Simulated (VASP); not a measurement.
The system is SrTe.

```
Sr Te
1.0
     4.07897    0.00000    0.00000
     0.00000    4.07897    0.00000
     0.00000    0.00000    4.07897
Sr Te
1 1
Cartesian
  0.0000 0.0000 0.0000
  2.0395 2.0395 2.0395
```

Base run:

```yaml
Program: VASP 6.6.1
Functional: HSE06
Potentials_or_basis: VASP PAW PBE potentials, release 64 (Sr_sv, Te)
Cutoff: 400 eV
k_mesh: 4 × 4 × 4
Occupations: gaussian, width 0.01 eV
Spin: no spin polarisation
```

Its results: band gap on the k mesh 1.08 eV; pressure -0.1 GPa.

**Question.** The run is repeated on the same cell with these changes: functional from HSE06 to PBE; cutoff from 400 eV to 500 eV. What comes out?

**Answer.** Band gap on the k mesh 0.43 eV; pressure 0.5 GPa.

Caveats: the structure was generated, so it needn't be the stable form of SrTe; spin-orbit coupling is left out, which moves the levels of the heavy elements; the PAW data sets were made with another functional, which shifts forces and pressure a little (at least some runs); semilocal functionals underestimate gaps, and a narrow one can read as zero (at least some runs).

A k mesh can miss the band edges.

Wall time of the runs with 2 atoms in the input: PBE single point, 19 s; HSE06 single point, 9.5 min. They ran on one MPI rank of Intel Xeon 8259CL. Launch command: `mpirun -np 1 vasp_std > vasp.out`. Each time covers all that its run computed. The hosts were shared, so the times are rough.
